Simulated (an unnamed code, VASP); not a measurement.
## TiO: VASP beside the unnamed code

Contents of INCAR:

```
SYSTEM = TiO
ALGO = Normal ; EDIFF = 1E-6
ENCUT = 600 ; GGA = PE
GGA_COMPAT = .False. ; ISIF = 2
ISMEAR = -1 ; ISPIN = 2
LASPH = .True. ; LCHARG = .False.
LMAXMIX = 4 ; LORBIT = 11
LREAL = .False. ; LWAVE = .False.
MAGMOM = 1 -1 -1 1 0 0 0 0 ; NBANDS = 50
NELM = 200 ; PREC = Accurate
SIGMA = 0.1
```

The input KPOINTS:

```
k-points
0
Gamma
  1 1 1
  0 0 0
```

Contents of POSCAR:

```
TiO
1.0
    5.3236100678      0.0000000000      0.0000000000
    0.0000000000      5.3236100678      0.0000000000
    0.0000000000      0.0000000000      2.6618050339
Ti O
4 4
Direct
   -0.0038039220      0.0072549020      0.0152549020
   -0.0018431370      0.4926666670      0.0187058820
    0.4913333330      0.0017647060      0.0161960780
    0.4958823530      0.4937647060      0.0177647060
    0.2465882350      0.2453333330      0.5230196080
    0.2598431370      0.7509803920      0.5273333330
    0.7513725490      0.2555294120      0.5233333330
    0.7461960780      0.7514509800      0.5123529410
```

Input for the unnamed code:

```yaml
crystal:
  lattice:
    - [5.323610067817, 0.0, 0.0]
    - [0.0, 5.323610067817, 0.0]
    - [0.0, 0.0, 2.661805033908]
  atoms:
    - { symbol: Ti, position: [-0.003803922, 0.007254902, 0.015254902], spin: 1.0 }
    - { symbol: O, position: [0.246588235, 0.245333333, 0.523019608] }
    - { symbol: Ti, position: [-0.001843137, 0.492666667, 0.018705882], spin: -1.0 }
    - { symbol: O, position: [0.259843137, 0.750980392, 0.527333333] }
    - { symbol: Ti, position: [0.491333333, 0.001764706, 0.016196078], spin: -1.0 }
    - { symbol: O, position: [0.751372549, 0.255529412, 0.523333333] }
    - { symbol: Ti, position: [0.495882353, 0.493764706, 0.017764706], spin: 1.0 }
    - { symbol: O, position: [0.746196078, 0.75145098, 0.512352941] }
hamiltonian:
  xc: pbe
  pseudopotentials: { kind: paw }
kpoints:
  mp_grid: { grid: [1, 1, 1], shift: [0, 0, 0] }
magnetization:
  spin_polarized: true
scf:
  occupations: { method: fermi_dirac }
```

Alike in both runs: task single point; functional PBE; k mesh 1 × 1 × 1; collinear spin.

|  | VASP | unnamed code |
| --- | --- | --- |
| version | VASP 6.6.1 | unnamed-code development build ahead of 0.2.0 |
| potentials or method | VASP PAW PBE potentials, release 64 (Ti_sv, O) | PAW (an earlier, plane waves, scalar-relativistic |
| plane-wave cutoff (eV) | 600 | 930 |
| occupations | fermi-dirac, width 0.1 eV | fermi-dirac |

|  | VASP | unnamed code | unnamed code less VASP |
| --- | --- | --- | --- |
| net moment per atom (μB) | 0.00 | 0.00 | +0.001 |
| size of the moment on the site where the two differ most (μB) | 0.21 | 0.30 | +0.086 |

Site moments also hang on the region over which each program counts them. The unnamed code's warnings: seeded moment not kept, stability check not made.

The k mesh is coarse, so the values compare programs but aren't converged.
